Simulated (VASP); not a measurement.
# WS2 in VASP: single point with PBEsol+D3(BJ)

Aim: the single point of WS2 with PBEsol+D3(BJ).

All numbers are computed with VASP 6.6.1; they aren't measurements. Logs are shortened: lines on timing, memory, paths and dates and some standing lists are left out, and cuts for length are marked.

## 1. The cell of the first run

The cell holds a slab with vacuum, 3 atoms: a = 3.194 Å, b = 3.194 Å, c = 25.940 Å, α = 90.00°, β = 90.00°, γ = 120.00°.

## 2. Single point, PBEsol+D3(BJ)

Input file INCAR:

```
SYSTEM = WS2
PREC = Accurate
ENCUT = 400
EDIFF = 1E-6
ISMEAR = 0
SIGMA = 0.04
LREAL = .False.
LASPH = .True.
NELM = 120
ALGO = Normal
ISIF = 2
LWAVE = .False.
LCHARG = .True.
LDIPOL = .True.
IDIPOL = 3
DIPOL = 0.5 0.5 0.365
GGA = PS
IVDW = 12
LELF = .True.
LVHAR = .True.
LVACPOTAV = .True.
NBANDS = 20
GGA_COMPAT = .False.
NELMDL = -8
```

Input file KPOINTS:

```
Automatic mesh
0
Gamma
  12 12 1
  0 0 0
```

Input file POSCAR:

```
WS2
1.0
    3.1943211861      0.0000000000      0.0000000000
   -1.5971605931      2.7663632950      0.0000000000
    0.0000000000      0.0000000000     25.9400000000
S W
2 1
Direct
    0.6666666667      0.3333333333      0.3059233593
    0.6666666667      0.3333333333      0.4249131288
    0.3333333333      0.6666666667      0.3655463443
```

Potentials or basis: VASP PAW PBE potentials, release 64 (S, W_sv).

Run with:

```console
> cat potpaw_PBE.64/S/POTCAR potpaw_PBE.64/W_sv/POTCAR > POTCAR
> mpirun -np 1 vasp_std > vasp.out
```

OUTCAR:

```text
SYSTEM = WS2
   PREC = Accurate
   ENCUT = 400
   EDIFF = 1E-6
   ISMEAR = 0
   LREAL = .False.
   LASPH = .True.
   NELM = 120
   ISIF = 2
   GGA = PS
   IVDW = 12
   NELMDL = -8
 IVDW          = 12

 ion  position               nearest neighbor table
   1  0.667  0.333  0.306-   3 2.41   3 2.41   3 2.41
   2  0.667  0.333  0.425-   3 2.40   3 2.40   3 2.40
   3  0.333  0.667  0.366-   2 2.40   2 2.40   2 2.40   1 2.41   1 2.41   1 2.41

  LATTYP: Found a hexagonal cell.
 ALAT       =     3.1943211861
 C/A-ratio  =     8.1206611636

  Lattice vectors:

 A1 = (   3.1943211861,   0.0000000000,   0.0000000000)
 A2 = (  -1.5971605931,   2.7663632950,   0.0000000000)
 A3 = (   0.0000000000,   0.0000000000,  25.9400000000)

Analysis of symmetry for initial positions (statically):
=====================================================================
 Subroutine PRICEL returns:
 Original cell was already a primitive cell.

 Routine SETGRP: Setting up the symmetry group for a
 hexagonal supercell.

 Subroutine GETGRP returns: Found  6 space group operations
 (whereof  6 operations were pure point group operations)
 out of a pool of 24 trial point group operations.

The static configuration has the point symmetry C_3v.

Analysis of symmetry for dynamics (positions and initial velocities):
=====================================================================
 Subroutine PRICEL returns:
 Original cell was already a primitive cell.

 Routine SETGRP: Setting up the symmetry group for a
 hexagonal supercell.

 Subroutine GETGRP returns: Found  6 space group operations
 (whereof  6 operations were pure point group operations)
 out of a pool of 24 trial point group operations.

The dynamic configuration has the point symmetry C_3v.

 Subroutine INISYM returns: Found  6 space group operations
 (whereof  6 operations are pure point group operations),
 and found     1 'primitive' translations

----------------------------------------------------------------------------------------

                                     Primitive cell

  volume of cell :     229.2228

  direct lattice vectors                    reciprocal lattice vectors
     3.194321186  0.000000000  0.000000000     0.313055558  0.180742710  0.000000000
    -1.597160593  2.766363295  0.000000000     0.000000000  0.361485421  0.000000000
     0.000000000  0.000000000 25.940000000     0.000000000  0.000000000  0.038550501

  length of vectors
     3.194321186  3.194321186 25.940000000     0.361485421  0.361485421  0.038550501
[... 81 lines left out ...]
   IBRION =     -1    ionic relax: 0-MD 1-quasi-New 2-CG
   NFREE  =      0    steps in history (QN), initial steepest desc. (CG)
   ISIF   =      2    stress and relaxation
   ISYM   =      2    0-nonsym 1-usesym 2-fastsym
   POTIM  = 0.5000    time-step for ionic-motion
   TEBEG  =    0.0;   TEEND  =   0.0 temperature during run
   PSTRESS=    0.0 pullay stress
   NELECT =      26.0000    total number of electrons
   NUPDOWN=      -1.0000    fix difference up-down
   EMIN   =  10.00;   EMAX   =-10.00  energy-range for DOS
   EFERMI =   0.00;   METHOD = LEGACY
   ISMEAR =     0;   SIGMA  =   0.04  broadening in eV -4-tet -1-fermi 0-gaus
   EFERMI_NEDOS =   21; number of points for ismear=-14 and -15
   IALGO  =     38    algorithm
   IMIX   =      4    mixing-type and parameters
     AMIX     =   0.40;   BMIX     =  1.00
     AMIX_MAG =   1.60;   BMIX_MAG =  1.00
  volume/ion in A,a.u.               =      76.41       515.62
  Fermi-wavevector in a.u.,A,eV,Ry     =   0.792465  1.497541  8.544467  0.628001
  Thomas-Fermi vector in A             =   1.898208
   LORBIT       =      0    0 simple, 1 ext, 2 COOP (PROOUT), +10 PAW based schemes
   GGA     = PS    functional components
   LHFCALC =     F    Hartree Fock is set to
   AEXX    =    0.0000 exact exchange contribution
   IVDW    =    12    specifies the selected vdW correction
   LEPSILON=     F    determine dielectric tensor
   LRPA    =     F    only Hartree local field effects (RPA)
 non-spin polarized calculation
 Gauss-broadening in eV      SIGMA  =   0.04
  energy-cutoff  :      400.00
  volume of cell :      229.22
 maximum number of plane-waves:      4204
 NGX is ok and might be reduce to    24
   NGX = 11   NGY = 11   NGZ = 85

 dipolmoment           0.000000      0.000000     -0.000057 electrons x Angstroem

 number of electron      25.9999999 magnetization

 dipolmoment           0.000000      0.000000      0.000206 electrons x Angstroem

 Free energy of the ion-electron system (eV)
  ---------------------------------------------------
  ext. energy  EPLUGINS =         0.00000000
  ---------------------------------------------------
  free energy    TOTEN  =       -25.22451376 eV

  energy without entropy =      -25.22451376  energy(sigma->0) =      -25.22451376

 E-fermi :  -2.4377     XC(G=0):  -2.9828

 val. band max:       -2.7791668818   @ k =   0.0000   0.0000   0.0000
 cond. band min:      -1.1745598353   @ k =   0.3333   0.3333   0.0000
 fundamental gap:      1.6046070466
 Fermi energy:        -2.4376822896

 k-point     1 :       0.0000    0.0000    0.0000
  band No.  band energies     occupation
      1     -76.8199      2.00000
      2     -41.0621      2.00000
      3     -40.9248      2.00000
      4     -40.9248      2.00000
      5     -17.6389      2.00000
      6     -15.8985      2.00000
[... 426 lines left out ...]
     19       4.1776      0.00000
     20       6.4943      0.00000

------------------------ aborting loop because EDIFF is reached ----------------------------------------

 Edisp (eV)   -0.72593

 E8    (eV) :    -0.4893

  FORCE on cell =-STRESS in cart. coord.  units (eV):
  Direction    XX          YY          ZZ          XY          YZ          ZX
  --------------------------------------------------------------------------------------
  -------------------------------------------------------------------------------------
  Total      -2.05346    -2.05346     0.27114     0.00000     0.00000    -0.00000
  in kB     -14.35287   -14.35287     1.89518     0.00000     0.00000    -0.00000
  external pressure =       -8.94 kB  Pullay stress =        0.00 kB

 VOLUME and BASIS-vectors are now :
 -----------------------------------------------------------------------------
  energy-cutoff  :      400.00
  volume of cell :      229.22
      direct lattice vectors                 reciprocal lattice vectors
     3.194321186  0.000000000  0.000000000     0.313055558  0.180742710  0.000000000
    -1.597160593  2.766363295  0.000000000     0.000000000  0.361485421  0.000000000
     0.000000000  0.000000000 25.940000000     0.000000000  0.000000000  0.038550501

 POSITION                                       TOTAL-FORCE (eV/Angst)
 -----------------------------------------------------------------------------------
      1.59716      0.92212      7.93565        -0.000000      0.000000     -0.042589
      1.59716      0.92212     11.02225        -0.000000     -0.000000      0.151501
     -0.00000      1.84424      9.48227         0.000000      0.000000     -0.108913
 -----------------------------------------------------------------------------------
    total drift:                               -0.000000      0.000000      0.000443

  FREE ENERGIE OF THE ION-ELECTRON SYSTEM (eV)
  ---------------------------------------------------
  free  energy   TOTEN  =       -25.9504420540 eV

  energy  without entropy=      -25.9504420540  energy(sigma->0) =      -25.95044205

 vacuum level on the upper side and lower side of the slab         2.909         2.905
```

OSZICAR:

```text
N       E                     dE             d eps       ncg     rms          rms(c)
DAV:   1     0.165471107480E+03    0.16547E+03   -0.12049E+04   912   0.829E+02
DAV:   2    -0.119021624669E+02   -0.17737E+03   -0.17229E+03  1052   0.217E+02
DAV:   3    -0.263416878901E+02   -0.14440E+02   -0.14381E+02  1036   0.628E+01
[... 17 lines left out ...]
DAV:  21    -0.252244853694E+02   -0.26084E-04   -0.20306E-06   864   0.546E-03    0.705E-03
DAV:  22    -0.252244963310E+02   -0.10962E-04   -0.31386E-07   740   0.291E-03    0.387E-03
DAV:  23    -0.252245104537E+02   -0.14123E-04   -0.53312E-07   724   0.223E-03    0.299E-03
DAV:  24    -0.252245127743E+02   -0.23206E-05   -0.47372E-08   684   0.889E-04    0.257E-03
DAV:  25    -0.252245137599E+02   -0.98554E-06   -0.10201E-08   552   0.430E-04
   1 F= -.25950442E+02 E0= -.25950442E+02  d E =-.348923E-35
```

Run time: 3 min. Hardware: 1 thread of Intel Xeon (Emerald Rapids), shared host; peak memory 0.33 GiB.

What came out:

```
Free energy                : -25.9504 eV
Largest force              : 0.152 eV/Å
Band gap on the k mesh     : 1.60 eV (least direct gap 1.71 eV)
Dispersion energy per atom : -0.242 eV
```

Forces on the atoms (eV/Å):
```
S    0.000  0.000 -0.043
S    0.000  0.000  0.152
W    0.000  0.000 -0.109
```

Caveat: the PAW data sets were made with another functional, which shifts forces and pressure a little; spin-orbit coupling is left out, which moves the levels of the heavy elements.
